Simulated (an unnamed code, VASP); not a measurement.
**Si4Mo3: VASP beside the unnamed code**

```
Si Mo
1.0
    -3.72650    3.72650    3.72650
     3.72650   -3.72650    3.72650
     3.72650    3.72650   -3.72650
Si Mo
8 6
Cartesian
  -0.6174 3.1091 0.6174
  3.1091 0.6174 -0.6174
  1.2458 4.9723 -1.2458
  0.6174 -0.6174 3.1091
  -1.2458 1.2458 4.9723
  4.9723 -1.2458 1.2458
  2.4807 2.4807 2.4807
  0.6174 0.6174 0.6174
  1.8633 2.7949 0.0000
  0.0000 1.8633 2.7949
  0.9316 0.0000 5.5898
  5.5898 0.9316 0.0000
  2.7949 0.0000 1.8633
  0.0000 5.5898 0.9316
```

Alike in both runs: task relaxation of cell and atoms; functional PBE; k mesh 6 × 6 × 6; occupations gaussian, width 0.1 eV; no spin polarisation.

|  | VASP | unnamed code |
| --- | --- | --- |
| version | VASP 6.6.1 | unnamed code |
| potentials or method | VASP PAW PBE potentials, release 64 (Si, Mo_sv) | scalar-relativistic, plane waves, PAW |
| plane-wave cutoff (eV) | 600 | 420 |
| valence electrons in the cell | 116 | 116 |

The unnamed code gave:

| Item | Value |
| --- | --- |
| gap on the k mesh at the Fermi level, each at its own relaxed structure (eV) | none |
| relaxed volume (Å³/atom) | 14.73 |
| relaxed length of the cell vector where the two differ most in proportion (Å) | 6.446 |

**Question.** Which values does VASP return?

**Answer.** gap on the k mesh at the Fermi level, each at its own relaxed structure (eV): none; relaxed volume (Å³/atom): 14.74; relaxed length of the cell vector where the two differ most in proportion (Å): 6.448.

A gap of «none» marks a metal or a gap that the smearing closes.

How long it took:

- unnamed code: 72 s of wall time on 1 thread of an Intel Xeon 6975P-C (Granite Rapids), started by `dft run input.yaml --threads 1 --pin off --max-ram 2560MiB --backend cpu --events-out ev --progress --plain --runs-dir out`.

Each run was timed once on a host shared with other jobs, which can slow it. The unnamed code's time covers its whole relaxation, of 4 steps. The unnamed code was a development build.
